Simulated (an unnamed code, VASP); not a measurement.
**Ca3Sn2N in VASP and in the unnamed code**

Contents of INCAR:

```
PREC     = Accurate       # precision mode
ENCUT    = 600            # plane-wave cutoff, eV
EDIFF    = 1E-7           # SCF threshold, eV
ISMEAR   = 0              # smearing method
SIGMA    = 0.1            # smearing width, eV
LREAL    = F              # projectors in reciprocal space
LASPH    = T              # aspherical terms in the spheres
NELM     = 80             # most SCF steps
ALGO     = Normal         # electronic algorithm
ISIF     = 3              # what is computed and relaxed
LWAVE    = F              # write WAVECAR
LCHARG   = F              # write CHGCAR
GGA      = PE             # functional
IBRION   = 2              # ionic algorithm
NSW      = 90             # ionic steps
EDIFFG   = -0.04          # ionic threshold
```

KPOINTS

```
Automatic mesh
0
Gamma
  3 3 6
```

File POSCAR:

```
Ca3Sn2N
1.0
    6.5535083300      0.0000000000      0.0000000000
   -3.2767541700      5.6755047000      0.0000000000
    0.0000000000      0.0000000000      3.5975593200
Ca Sn N
3 2 1
Direct
    0.5000000000      0.0000000000      0.5000000000
    0.5000000000      0.5000000000      0.5000000000
    0.0000000000      0.5000000000      0.5000000000
    0.3333333300      0.6666666700      0.0000000000
    0.6666666700      0.3333333300      0.0000000000
    0.0000000000      0.0000000000      0.0000000000
```

Input for the unnamed code:

```yaml
crystal:
  lattice:
    - [6.55350833, 0.0, 0.0]
    - [-3.27675417, 5.6755047, 0.0]
    - [0.0, 0.0, 3.59755932]
  atoms:
    - { symbol: Ca, position: [0.5, 0.0, 0.5] }
    - { symbol: Ca, position: [0.5, 0.5, 0.5] }
    - { symbol: Ca, position: [0.0, 0.5, 0.5] }
    - { symbol: Sn, position: [0.33333333, 0.66666667, 0.0] }
    - { symbol: Sn, position: [0.66666667, 0.33333333, 0.0] }
    - { symbol: "N", position: [0.0, 0.0, 0.0] }
basis:
  ecutwfc: 420
kpoints:
  mp_grid: { grid: [3, 3, 6] }
hamiltonian:
  xc: pbe
scf:
  occupations: { method: gaussian, width: 0.1 }
  lower_state_search: "off"
output:
  forces: true
  stress: true
  eigenvalues: true
relax:
  adjacent_minimum: "off"
  f_tol: 0.04
  max_steps: 70
  cell: { stress_tol: 0.4 }
```

Change from the starting cell: species swapped into the DyB2Ru3 type (P6/mmm, No. 191).

Alike in both runs: task relaxation of cell and atoms; functional PBE; k mesh 3 × 3 × 6; occupations gaussian, width 0.1 eV; no spin polarisation.

```csv
,VASP,unnamed code
version,VASP 6.6.1,unnamed code
potentials or method,"VASP PAW PBE potentials, release 64 (Ca_sv, Sn_d, N), cutoff 600 eV","scalar-relativistic, plane waves, PAW"
valence electrons in the cell,63,63
```

|  | VASP | unnamed code | unnamed code less VASP |
| --- | --- | --- | --- |
| gap on the k mesh at the Fermi level, each at its own relaxed structure (eV) | none | none | - |
| relaxed volume (Å³/atom) | 33.51 | 33.10 | -0.410 |
| relaxed cell length with the largest relative difference (Å) | 6.926 | 6.847 | -0.0788 |

A gap of «none» marks a metal or a gap that the smearing closes.

The k mesh is coarse, so the values compare programs but aren't converged. Noted on VASP's run: the volume moved by over 15 %.

Run times:

|  | VASP | unnamed code |
| --- | --- | --- |
| wall time | not given | 60 s |
| run on | 1 core | 1 thread |
| processor | Intel Xeon Platinum 8559C (Emerald Rapids) | Arm Neoverse V1 |
| launch command | `mpirun -np 1 vasp_std > vasp.out` | `dft run input.yaml --threads 1 --pin off --max-ram 2560MiB --backend cpu --events-out ev --progress --plain --runs-dir out` |

Each time is that of a single run on a host shared with other jobs, which can slow it. The unnamed code's time covers its whole relaxation, of 12 steps. The unnamed code was a development build.
